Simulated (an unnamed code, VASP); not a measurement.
**One calculation of ZnO, two programs**

```xyz
4
Lattice="3.2493 0.0000 0.0000 -1.6247 2.8140 0.0000 0.0000 0.0000 5.2057" Properties=species:S:1:pos:R:3 pbc="T T T"
Zn    0.0000    1.8760    2.6029
Zn    1.6247    0.9380    0.0000
O     1.6247    0.9380    2.2854
O     0.0000    1.8760    4.5759
```

Alike in both runs: task single point; functional PBE; k mesh 5 × 5 × 3; no spin polarisation.

|  | VASP | unnamed code |
| --- | --- | --- |
| version | VASP 6.6.1 | unnamed code |
| potentials or method | VASP PAW PBE potentials, release 64 (Zn, O), cutoff 600 eV | plane waves, PAW |
| occupations | gaussian, width 0.01 eV | fixed |
| valence electrons in the cell | 36 | 36 |

```tsv
	VASP	unnamed code	unnamed code less VASP
rms of the force components (eV/Å)	0.721	0.708	-0.0132
```

Atom by atom the forces differ by 0.019 eV/Å (rms over components).

The k mesh is coarse, so the values compare programs but aren't converged.
